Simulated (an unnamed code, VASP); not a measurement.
## CoCN: VASP beside the unnamed code

```
Co C N
1.0
     1.40199    0.80944    3.60704
    -1.40199    0.80944    3.60704
     0.00000   -1.61888    3.60704
Co C N
1 1 1
Direct
  0.99750 0.99750 0.99750
  0.55512 0.55512 0.55512
  0.43817 0.43817 0.43817
```

Alike in both runs: task single point; functional LDA; k mesh 6 × 6 × 6; occupations gaussian, width 0.1 eV; no spin polarisation.

```csv
,VASP,unnamed code
version,VASP 6.6.1,unnamed code
potentials or method,"VASP PAW LDA potentials, release 64 (Co_sv, C, N)","scalar-relativistic, plane waves, PAW"
plane-wave cutoff (eV),700,420
valence electrons in the cell,26,26
```

The unnamed code gave:

- gap on the k mesh at the Fermi level (eV): none
- pressure (GPa): -17.2
- traceless stress, the component that is largest in VASP (GPa): -1.38
- rms of the force components (eV/Å): 0.067

**Question.** Which values does VASP return?

**Answer.** gap on the k mesh at the Fermi level (eV): none; pressure (GPa): -17.3; traceless stress, the component that is largest in VASP (GPa): -0.64; rms of the force components (eV/Å): 0.119.

LDA's correlation is that of Perdew and Zunger in VASP and of Perdew and Wang (1992) in the unnamed code. Atom by atom the forces differ by 0.055 eV/Å (rms over components). A gap of «none» marks a metal or a gap that the smearing closes.

The k mesh is coarse, so the values compare programs but aren't converged.

Time and hardware:

- unnamed code: 3.2 s of wall time on 1 thread (processor not recorded), started by `dft run input.yaml --threads 1 --pin off --max-ram 1331MiB --backend cpu --events-out ev --progress --plain --runs-dir out`.

Each run was timed once on a host shared with other jobs, which can slow it. A run may also have computed things that aren't shown. The unnamed code was a development build. These times show the scale of the cost.
